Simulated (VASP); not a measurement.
# Be7Te (I4/mmm) in VASP: a series of runs

Runs on Be7Te. Level: PBE. Tasks: relaxation of cell and atoms, single point.

Everything below comes from runs of VASP 6.6.1. Logs are shortened: lines on timing, memory, paths and dates and some standing lists are left out, and cuts for length are marked.

**1. The cell of the first run**

It takes space group I4/mmm (No. 139, tetragonal). Conventional cell: a = 5.904 Å, b = 5.904 Å, c = 4.717 Å, α = 90.00°, β = 90.00°, γ = 90.00°. Be (site symmetry m2m) has 4 Be at 1.46 to 2.07 Å within 2.1 Å. Within 2.0 Å of Be (site symmetry mmm) lie 2 Be at 1.49 Å. Within 2.0 Å of Be (site symmetry 4/mmm) lie 4 Be at 1.46 Å. Within 3.1 Å of Te (site symmetry 4/mmm) lie 14 Be at 2.36 to 2.95 Å.

The cell was generated, and may not be a known phase.

**2. Relaxation of cell and atoms, PBE**

INCAR reads:

```
SYSTEM = Be7Te
PREC = Accurate
ENCUT = 600
EDIFF = 1E-7
ISMEAR = 0
SIGMA = 0.2
LREAL = .FALSE.
LASPH = .TRUE.
NELM = 120
ALGO = Normal
ISIF = 3
LWAVE = .FALSE.
LCHARG = .FALSE.
GGA = PE
IBRION = 2
NSW = 36
EDIFFG = -0.08
GGA_COMPAT = .FALSE.
NELMIN = 4
```

KPOINTS reads:

```
Automatic mesh
0
G
  4 4 4
  0 0 0
```

POSCAR reads:

```
Be7Te
1.0
   -2.9522147300      2.9522147300      2.3586921200
    2.9522147300     -2.9522147300      2.3586921200
    2.9522147300      2.9522147300     -2.3586921200
Be Te
7 1
Direct
    0.0000000000      0.2476361200      0.2476361200
    0.0000000000      0.7523638800      0.7523638800
    0.2476361200      0.0000000000      0.2476361200
    0.7523638800      0.0000000000      0.7523638800
    0.5000000000      0.0000000000      0.5000000000
    0.0000000000      0.5000000000      0.5000000000
    0.0000000000      0.0000000000      0.0000000000
    0.5000000000      0.5000000000      0.0000000000
```

Potentials or basis: VASP PAW PBE potentials, release 64 (Be, Te).

Started as:

```bash
> cat potpaw_PBE.64/Be/POTCAR potpaw_PBE.64/Te/POTCAR > POTCAR
> mpirun -np 1 vasp_std > vasp.out
```

OUTCAR:

```text
SYSTEM = Be7Te
   PREC = Accurate
   ENCUT = 600
   EDIFF = 1E-7
   ISMEAR = 0
   LREAL = .FALSE.
   LASPH = .TRUE.
   NELM = 120
   ISIF = 3
   GGA = PE
   IBRION = 2
   NSW = 36
   EDIFFG = -0.08
   NELMIN = 4

 ion  position               nearest neighbor table
   1  0.000  0.248  0.248-   7 1.46   6 1.49   3 2.07   4 2.07   8 2.78   8 2.78
   2  0.000  0.752  0.752-   7 1.46   6 1.49   3 2.07   4 2.07   8 2.78   8 2.78
   3  0.248  0.000  0.248-   7 1.46   5 1.49   1 2.07   2 2.07   8 2.78   8 2.78
   4  0.752  0.000  0.752-   7 1.46   5 1.49   1 2.07   2 2.07   8 2.78   8 2.78
   5  0.500  0.000  0.500-   3 1.49   4 1.49   6 2.36   6 2.36   8 2.95   8 2.95
   6  0.000  0.500  0.500-   1 1.49   2 1.49   5 2.36   5 2.36   8 2.95   8 2.95
   7  0.000  0.000  0.000-   1 1.46   2 1.46   3 1.46   4 1.46   8 2.36   8 2.36
   8  0.500  0.500  0.000-   7 2.36   7 2.36   2 2.78   4 2.78   3 2.78   3 2.78   1 2.78   2 2.78
                             4 2.78   1 2.78   6 2.95   6 2.95   5 2.95   5 2.95

  LATTYP: Found a body centered tetragonal cell.
 ALAT       =     5.9044294600
 C/A-ratio  =     0.7989568293

  Lattice vectors:

 A1 = (  -2.9522147300,   2.9522147300,   2.3586921200)
 A2 = (   2.9522147300,  -2.9522147300,   2.3586921200)
 A3 = (   2.9522147300,   2.9522147300,  -2.3586921200)

Analysis of symmetry for initial positions (statically):
=====================================================================
 Subroutine PRICEL returns:
 Original cell was already a primitive cell.

 Routine SETGRP: Setting up the symmetry group for a
 body centered tetragonal supercell.

 Subroutine GETGRP returns: Found 16 space group operations
 (whereof 16 operations were pure point group operations)
 out of a pool of 16 trial point group operations.

The static configuration has the point symmetry D_4h.

Analysis of symmetry for dynamics (positions and initial velocities):
=====================================================================
 Subroutine PRICEL returns:
 Original cell was already a primitive cell.

 Routine SETGRP: Setting up the symmetry group for a
 body centered tetragonal supercell.

 Subroutine GETGRP returns: Found 16 space group operations
 (whereof 16 operations were pure point group operations)
 out of a pool of 16 trial point group operations.

The dynamic configuration has the point symmetry D_4h.

 Subroutine INISYM returns: Found 16 space group operations
 (whereof 16 operations are pure point group operations),
 and found     1 'primitive' translations

----------------------------------------------------------------------------------------

                                     Primitive cell

  volume of cell :      82.2294

  direct lattice vectors                    reciprocal lattice vectors
    -2.952214730  2.952214730  2.358692120     0.000000000  0.169364374  0.211981884
     2.952214730 -2.952214730  2.358692120     0.169364374  0.000000000  0.211981884
     2.952214730  2.952214730 -2.358692120     0.169364374  0.169364374  0.000000000

  length of vectors
     4.795265597  4.795265597  4.795265597     0.271331182  0.271331182  0.239517395

  position of ions in fractional coordinates (direct lattice)
     0.000000000  0.247636120  0.247636120
     0.000000000  0.752363880  0.752363880
     0.247636120  0.000000000  0.247636120
     0.752363880  0.000000000  0.752363880
     0.500000000  0.000000000  0.500000000
     0.000000000  0.500000000  0.500000000
     0.000000000  0.000000000  0.000000000
     0.500000000  0.500000000  0.000000000

  ion indices of the primitive-cell ions
   primitive index   ion index
                 1           1
                 2           2
                 3           3
                 4           4
                 5           5
                 6           6
                 7           7
                 8           8

----------------------------------------------------------------------------------------

 KPOINTS: Automatic mesh

Automatic generation of k-mesh.
 Grid dimensions read from file:
[... 46 lines left out ...]
   IBRION =      2    ionic relax: 0-MD 1-quasi-New 2-CG
   NFREE  =      1    steps in history (QN), initial steepest desc. (CG)
   ISIF   =      3    stress and relaxation
   ISYM   =      2    0-nonsym 1-usesym 2-fastsym
   POTIM  = 0.5000    time-step for ionic-motion
   TEBEG  =    0.0;   TEEND  =   0.0 temperature during run
   PSTRESS=    0.0 pullay stress
   NELECT =      20.0000    total number of electrons
   NUPDOWN=      -1.0000    fix difference up-down
   EMIN   =  10.00;   EMAX   =-10.00  energy-range for DOS
   EFERMI =   0.00;   METHOD = LEGACY
   ISMEAR =     0;   SIGMA  =   0.20  broadening in eV -4-tet -1-fermi 0-gaus
   EFERMI_NEDOS =   21; number of points for ismear=-14 and -15
   IALGO  =     38    algorithm
   IMIX   =      4    mixing-type and parameters
     AMIX     =   0.40;   BMIX     =  1.00
     AMIX_MAG =   1.60;   BMIX_MAG =  1.00
  volume/ion in A,a.u.               =      10.28        69.36
  Fermi-wavevector in a.u.,A,eV,Ry     =   1.021902  1.931114 14.208334  1.044283
  Thomas-Fermi vector in A             =   2.155552
   LORBIT       =      0    0 simple, 1 ext, 2 COOP (PROOUT), +10 PAW based schemes
   GGA     = PE    functional components
   LHFCALC =     F    Hartree Fock is set to
   AEXX    =    0.0000 exact exchange contribution
   IVDW    =     0    specifies the selected vdW correction
   LEPSILON=     F    determine dielectric tensor
   LRPA    =     F    only Hartree local field effects (RPA)
 conjugate gradient relaxation of ions
 non-spin polarized calculation
 Gauss-broadening in eV      SIGMA  =   0.20
  energy-cutoff  :      600.00
  volume of cell :       82.23
 maximum number of plane-waves:      2765
 NGX is ok and might be reduce to    40

--------------------------------------- Ionic step        1  -------------------------------------------

 number of electron      20.0000000 magnetization

 Free energy of the ion-electron system (eV)
  ---------------------------------------------------
  ext. energy  EPLUGINS =         0.00000000
  ---------------------------------------------------
  free energy    TOTEN  =        -5.02170106 eV

  energy without entropy =       -4.92687175  energy(sigma->0) =       -4.97428640

 E-fermi :   6.4562     XC(G=0): -10.3215

 val. band max:        6.3913735356   @ k =   0.2500   0.2500   0.0000
 cond. band min:       6.4886715863   @ k =  -0.2500   0.2500   0.2500
 fundamental gap:      0.0972980507
 Fermi energy:         6.4561952573

 k-point     1 :       0.0000    0.0000    0.0000
  band No.  band energies     occupation
      1      -6.5540      2.00000
      2       0.8841      2.00000
      3       1.4366      2.00000
      4       2.5271      2.00000
      5       2.5271      2.00000
      6       3.2996      2.00000
      7       4.6012      2.00000
      8       4.6012      2.00000
      9       4.6545      2.00000
     10       4.9170      2.00000
     11       6.1404      1.97444
     12       6.1404      1.97444
     13       7.3121      0.00000
     14       7.3427      0.00000
     15       7.3427      0.00000
[... 505 lines left out ...]
  energy  without entropy=      -20.2896441194  energy(sigma->0) =      -20.31387625

--------------------------------------- Ionic step        8  -------------------------------------------

 number of electron      20.0000001 magnetization

 Free energy of the ion-electron system (eV)
  ---------------------------------------------------
  ext. energy  EPLUGINS =         0.00000000
  ---------------------------------------------------
  free energy    TOTEN  =       -20.34766152 eV

  energy without entropy =      -20.30200113  energy(sigma->0) =      -20.32483132

 E-fermi :   2.9328     XC(G=0):  -8.4580

 val. band max:        2.8294023265   @ k =  -0.2500   0.2500   0.0000
 cond. band min:       3.0274963958   @ k =   0.2500   0.2500   0.0000
 fundamental gap:      0.1980940693
 Fermi energy:         2.9327945977

 k-point     1 :       0.0000    0.0000    0.0000
  band No.  band energies     occupation
      1      -9.8293      2.00000
      2      -2.6751      2.00000
      3      -2.4562      2.00000
      4      -2.1229      2.00000
      5      -2.1229      2.00000
      6       0.6425      2.00000
      7       1.3381      2.00000
      8       1.3381      2.00000
      9       1.9471      2.00000
     10       2.4052      1.99981
     11       4.2495      0.00000
     12       4.2495      0.00000
     13       4.3571      0.00000
     14       5.1633      0.00000
     15       5.1633      0.00000
[... 249 lines left out ...]
  FREE ENERGIE OF THE ION-ELECTRON SYSTEM (eV)
  ---------------------------------------------------
  free  energy   TOTEN  =       -20.3476615178 eV

  energy  without entropy=      -20.3020011299  energy(sigma->0) =      -20.32483132

 reached required accuracy - stopping structural energy minimisation
```

It took 3.3 min on 1 thread of Intel Xeon 8481C, shared host; peak memory 0.25 GiB.

What came out:

* Free energy: -20.3477 eV
* Relaxed volume: 17.11 Å³/atom
* Relaxed cell: a = 6.047 Å, b = 6.047 Å, c = 6.047 Å, α = 97.19°, β = 97.19°, γ = 138.55°
* Space group after relaxing (to 0.1 Å): I4/mmm (No. 139)
* Energy gained by relaxing: 1915.7 meV/atom
* Ionic steps: 8
* Pressure after relaxing: 0.0 GPa
* Largest force after relaxing: 0.024 eV/Å
* Band gap on the k mesh: zero (bands 10 and 11 overlap by 2.44 eV)

Forces in eV/Å, atoms in the order of the input:
```
Be   0.024  0.000  0.000
Be  -0.024  0.000  0.000
Be   0.000  0.024  0.000
Be   0.000 -0.024  0.000
Be   0.000  0.000  0.000
Be   0.000  0.000  0.000
Be   0.000  0.000  0.000
Te   0.000  0.000  0.000
```

Stress tensor (GPa, compression positive):
```
-0.06  0.00  0.00
 0.00 -0.06  0.00
 0.00  0.00  0.25
```

The path:
| step | energy change (eV) | largest force (eV/Å) | pressure (GPa) | volume (Å³) |
| --- | --- | --- | --- | --- |
| 1 | 0.0000 | 0.1052 | 67.53 | 82.23 |
| 2 | -15.1613 | 0.0942 | 0.30 | 140.29 |
| 3 | -15.2129 | 0.1169 | -0.75 | 143.60 |
| 4 | -15.1965 | 0.1508 | -2.50 | 150.32 |
| 5 | -15.2246 | 0.1310 | -1.45 | 146.07 |
| 6 | -15.2871 | 0.1528 | -1.04 | 142.76 |
| 7 | -15.3164 | 0.1859 | -0.44 | 138.83 |
| 8 | -15.3260 | 0.0241 | 0.04 | 136.87 |

Final structure:
```
Be Te
1.0
    -3.99898    3.99898    2.13967
     3.99898   -3.99898    2.13967
     3.99898    3.99898   -2.13967
Be Te
7 1
Direct
  0.00000 0.25006 0.25006
  0.00000 0.74994 0.74994
  0.25006 0.00000 0.25006
  0.74994 0.00000 0.74994
  0.50000 0.00000 0.50000
  0.00000 0.50000 0.50000
  0.00000 0.00000 0.00000
  0.50000 0.50000 0.00000
```

Caveat: the k points lie up to 0.42 Å⁻¹ apart in the final cell, too coarse for converged energies and pressures of a metal; the volume moved by over 15 % at a fixed basis, so the end points are rough; spin-orbit coupling is left out, which moves the levels of the heavy elements.

**3. Single point, PBE**

This run uses another cell than the first one, of 17.11 Å³/atom.

INCAR reads:

```
SYSTEM = Be7Te
ALGO     = Normal         ! electronic algorithm
EDIFF    = 1E-6           ! SCF threshold, eV
ENCUT    = 600            ! plane-wave cutoff, eV
GGA      = PE             ! functional
GGA_COMPAT= .FALSE.      
ISIF     = 2              ! what is computed and relaxed
ISMEAR   = 0              ! smearing method
LASPH    = .TRUE.         ! aspherical terms in the spheres
LCHARG   = .TRUE.         ! write CHGCAR
LELF     = .TRUE.         ! ELF
LREAL    = .FALSE.        ! projectors in reciprocal space
LVHAR    = .TRUE.       
LWAVE    = .FALSE.        ! write WAVECAR
NBANDS   = 20             ! bands
NELM     = 120            ! most SCF steps
PREC     = Accurate       ! precision mode
SIGMA    = 0.2            ! smearing width, eV
```

KPOINTS reads:

```
k-points
0
G
  4 4 4
  0 0 0
```

POSCAR reads:

```
Be7Te
1.0
   -3.9967063675      3.9967063675      2.1417692358
    3.9967063675     -3.9967063675      2.1417692358
    3.9967063675      3.9967063675     -2.1417692358
Be Te
7 1
Direct
    0.0000000000      0.2504395023      0.2504395023
    0.0000000000      0.7495604977      0.7495604977
    0.2504395023      0.0000000000      0.2504395023
    0.7495604977      0.0000000000      0.7495604977
    0.5000000000      0.0000000000      0.5000000000
    0.0000000000      0.5000000000      0.5000000000
    0.0000000000      0.0000000000      0.0000000000
    0.5000000000      0.5000000000      0.0000000000
```

Potentials or basis: VASP PAW PBE potentials, release 64 (Be, Te).

Started as:

```bash
> cat potpaw_PBE.64/Be/POTCAR potpaw_PBE.64/Te/POTCAR > POTCAR
> mpirun -np 1 vasp_std > vasp.out
```

Run time: 55 s. Hardware: 1 thread of Intel Xeon 8481C, shared host; peak memory 0.32 GiB.

It converged, with:

- Free energy: -20.3531 eV
- Pressure: 0.0 GPa
- Largest force: 0.022 eV/Å
- Band gap on the k mesh: zero (bands 10 and 11 overlap by 2.44 eV)

Forces in eV/Å, atoms in the order of the input:
```
Be  -0.022  0.000  0.000
Be   0.022  0.000  0.000
Be   0.000 -0.022  0.000
Be   0.000  0.022  0.000
Be   0.000  0.000  0.000
Be   0.000  0.000  0.000
Be   0.000  0.000  0.000
Te   0.000  0.000  0.000
```

Levels at points of the mesh, in eV from the Fermi level:
```
           k point  band 8  band 9  band 10  band 11  band 12  band 13
(0.00, 0.00, 0.00)   -1.60   -0.98    -0.54     1.31     1.31     1.42
(0.50, 0.00, 0.00)   -2.47   -1.21    -0.46     0.17     0.59     2.60
(0.50, 0.50, 0.00)   -1.77   -0.77     1.10     1.37     1.53     2.25
(0.50, 0.50, 0.50)   -1.37   -0.47     1.70     1.80     1.80     2.26
```

Caveat: the k points lie up to 0.42 Å⁻¹ apart, too coarse for converged energies and pressures of a metal; spin-orbit coupling is left out, which moves the levels of the heavy elements.

**4. Relaxation of cell and atoms, PBE**

This run uses another cell than the first one, of 12.92 Å³/atom.

INCAR reads:

```
SYSTEM = Be7Te
PREC = Accurate ; ENCUT = 600
EDIFF = 1E-7 ; ISMEAR = 0
SIGMA = 0.2 ; LREAL = .FALSE.
LASPH = .TRUE. ; NELM = 120
ALGO = Normal ; ISIF = 3
LWAVE = .FALSE. ; LCHARG = .FALSE.
GGA = PE ; IBRION = 2
NSW = 36 ; EDIFFG = -0.08
GGA_COMPAT = .FALSE. ; NELMIN = 4
```

KPOINTS reads:

```
Automatic mesh
0
G
  4 4 4
  0 0 0
```

POSCAR reads:

```
Be7Te
1.0
   -3.4282938400      3.4282938400      2.1983285900
    3.4282938400     -3.4282938400      2.1983285900
    3.4282938400      3.4282938400     -2.1983285900
Be Te
7 1
Direct
    0.5000000000      0.7342803600      0.2342803600
    0.5000000000      0.2657196400      0.7657196400
    0.2657196400      0.5000000000      0.7657196400
    0.7342803600      0.5000000000      0.2342803600
    0.5000000000      0.0000000000      0.5000000000
    0.0000000000      0.5000000000      0.5000000000
    0.5000000000      0.5000000000      0.0000000000
    0.0000000000      0.0000000000      0.0000000000
```

Started as:

```bash
> cat potpaw_PBE.64/Be/POTCAR potpaw_PBE.64/Te/POTCAR > POTCAR
> mpirun -np 1 vasp_std > vasp.out
```

It took 4.2 min on 1 thread of Intel Xeon 8481C, shared host; peak memory 0.34 GiB.

Results (log left out):

- Free energy: -20.3500 eV
- Relaxed volume: 17.26 Å³/atom
- Relaxed cell: a = 6.064 Å, b = 6.064 Å, c = 6.064 Å, α = 97.19°, β = 97.19°, γ = 138.56°
- Space group after relaxing (to 0.1 Å): I4/mmm (No. 139)
- Energy gained by relaxing: 512.2 meV/atom
- Ionic steps: 7
- Pressure after relaxing: -0.3 GPa
- Largest force after relaxing: 0.055 eV/Å
- Band gap on the k mesh: zero (bands 10 and 11 overlap by 2.40 eV)

Forces on the atoms (eV/Å):
```
Be  -0.055  0.000  0.000
Be   0.055  0.000  0.000
Be   0.000  0.055  0.000
Be   0.000 -0.055  0.000
Be   0.000  0.000  0.000
Be   0.000  0.000  0.000
Be   0.000  0.000  0.000
Te   0.000  0.000  0.000
```

Stress tensor (GPa, compression positive):
```
-0.40  0.00  0.00
 0.00 -0.40  0.00
 0.00  0.00 -0.13
```

The path:
```tsv
step	energy change (eV)	largest force (eV/Å)	pressure (GPa)	volume (Å³)
1	0.0000	3.0633	25.89	103.35
2	-3.9262	0.8338	0.48	137.00
3	-3.9258	0.9307	-0.42	139.81
4	-3.9287	0.9045	-0.16	138.98
5	-4.0858	0.1769	-0.85	139.93
6	-4.0860	0.1554	-0.86	139.96
7	-4.0977	0.0552	-0.31	138.04
```

Final structure:
```cif
data_structure
_symmetry_space_group_name_H-M 'P 1'
_symmetry_Int_Tables_number 1
_cell_length_a 6.0642
_cell_length_b 6.0642
_cell_length_c 6.0642
_cell_angle_alpha 97.190
_cell_angle_beta 97.190
_cell_angle_gamma 138.564
_cell_volume 138.04
loop_
_atom_site_label
_atom_site_type_symbol
_atom_site_fract_x
_atom_site_fract_y
_atom_site_fract_z
_atom_site_occupancy
Be1 Be 0.50000 0.75075 0.25075 1
Be2 Be 0.50000 0.24925 0.74925 1
Be3 Be 0.24925 0.50000 0.74925 1
Be4 Be 0.75075 0.50000 0.25075 1
Be5 Be 0.50000 0.00000 0.50000 1
Be6 Be 0.00000 0.50000 0.50000 1
Be7 Be 0.50000 0.50000 0.00000 1
Te1 Te 0.00000 0.00000 0.00000 1
```

Levels at points of the mesh, in eV from the Fermi level:
| k point | band 7 | band 8 | band 9 | band 10 | band 11 | band 12 | band 13 | band 14 |
| --- | --- | --- | --- | --- | --- | --- | --- | --- |
| (0.00, 0.00, 0.00) | -1.60 | -1.60 | -0.96 | -0.54 | 1.31 | 1.31 | 1.38 | 2.24 |
| (0.50, 0.00, 0.00) | -2.53 | -2.48 | -1.22 | -0.47 | 0.17 | 0.59 | 2.58 | 3.11 |
| (0.50, 0.50, 0.00) | -2.21 | -1.76 | -0.77 | 1.09 | 1.36 | 1.51 | 2.23 | 2.55 |
| (0.50, 0.50, 0.50) | -1.37 | -1.37 | -0.48 | 1.67 | 1.80 | 1.80 | 2.26 | 2.77 |

Caveat: the k points lie up to 0.42 Å⁻¹ apart in the final cell, too coarse for converged energies and pressures of a metal; the volume moved by over 15 % at a fixed basis, so the end points are rough; spin-orbit coupling is left out, which moves the levels of the heavy elements; the relaxation stopped at a loose force limit of 0.08 eV/Å, so its end isn't a converged minimum.

**5. The runs side by side**

```csv
task,cell,gap on the mesh (eV),pressure (GPa),relaxed volume (Å³/atom),largest force (eV/Å)
relaxation of cell and atoms,"relaxed from a = 4.795 Å, angles 104.0, 104.0, 121.1°, 8 atoms, atomic positions A",none,0.0,17.11,0.02
single point,"a = 6.044 Å, angles 97.2, 97.2, 138.5°, 8 atoms, atomic positions B",none,0.0,-,0.02
relaxation of cell and atoms,"relaxed from a = 5.323 Å, angles 99.8, 99.8, 131.2°, 8 atoms, atomic positions C",none,-0.3,17.26,0.06
```

Alike in all rows: level PBE; potentials or basis VASP PAW PBE potentials, release 64 (Be, Te); no spin polarisation; k mesh 4 × 4 × 4; cutoff (eV) 600; smearing gaussian 0.2 eV.

Caveats: all runs use coarse meshes; spin-orbit coupling is left out, which moves the levels of the heavy elements; the volume moved by over 15 % at a fixed basis, so the end points are rough (at least some runs); the relaxation stopped at a loose force limit of 0.08 eV/Å, so its end isn't a converged minimum (at least some runs).

Total energies depend on the potentials used, so only differences within one code and one set of settings carry meaning.

The gap in the log of VASP goes by the Fermi energy; the results here count the filled bands.